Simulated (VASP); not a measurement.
A run of VASP 6.6.1 is set up as follows.

INCAR

```
PREC = Accurate ; ENCUT = 600
EDIFF = 1E-6 ; ISMEAR = 0
SIGMA = 0.02 ; LREAL = False
LASPH = True ; NELM = 120
ALGO = Normal ; ISIF = 2
LWAVE = False ; LCHARG = False
GGA = PE ; IVDW = 12
NBANDS = 16 ; GGA_COMPAT = False
```

The input KPOINTS:

```
regular mesh
0
Gamma
  9 9 6
```

POSCAR

```
AlN
1.0
    3.0221307508      0.0000000000      0.0000000000
   -1.5110653754      2.6172420037      0.0000000000
    0.0000000000      0.0000000000      4.7962100569
Al N
2 2
Direct
    0.3333333333      0.6666666667     -0.0022569544
    0.6666666667      0.3333333333      0.4977430456
    0.3333333333      0.6666666667      0.3822569544
    0.6666666667      0.3333333333      0.8822569544
```

Potentials or basis: VASP PAW PBE potentials, release 64 (Al, N).

Run with:

```sh
$ cat potpaw_PBE.64/Al/POTCAR potpaw_PBE.64/N/POTCAR > POTCAR
$ mpirun -np 1 vasp_std > vasp.out
```

(1) Predict the pressure.

(2) What does it give for the band gap on the k mesh?

(3) What does it give for the dispersion energy per atom?

Results:

(1) 22.3 GPa.

(2) 5.01 eV.

(3) -0.297 eV.

Caveat: the cell stands under pressure.

The PBE+D3(BJ) single point behind this (4 atoms in its input) took 17 s of wall time on one MPI rank of Intel Xeon 8481C. The host was shared with other jobs.
